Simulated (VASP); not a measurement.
Input of a VASP 6.6.1 run:

INCAR

```
  PREC = Accurate
  ENCUT = 520
  EDIFF = 1E-6
  ISMEAR = -1
  SIGMA = 0.1
  LREAL = False
  LASPH = True
  NELM = 100
  ALGO = Normal
  ISIF = 2
  LWAVE = False
  LCHARG = False
  GGA = B5
  ALDAX = 1.0
  AGGAX = 1.0
  AGGAC = 1.0
  ALDAC = 0.0
  NBANDS = 10
```

File KPOINTS:

```
Automatic mesh
0
Gamma
  25 25 25
```

POSCAR

```
Co
1.0
    0.0000000000      1.7544681297      1.7544681297
    1.7544681297      0.0000000000      1.7544681297
    1.7544681297      1.7544681297      0.0000000000
Co
1
Direct
    0.0000000000      0.0000000000      0.0000000000
```

Potentials or basis: VASP PAW PBE potentials, release 64 (Co).

Command:

```console
$ cat potpaw_PBE.64/Co/POTCAR > POTCAR
$ mpirun -np 1 vasp_std > vasp.out
```

(1) Estimate the pressure.

Answers

(1) -0.1 GPa.

Caveat: the PAW data sets were made with another functional, which shifts forces and pressure a little; the run has no spin polarisation.

Time and hardware: the BLYP single point behind this took 42 s on one MPI rank of Intel Xeon Platinum 8259CL (Skylake/Cascade Lake). The host was shared, so the time is rough.
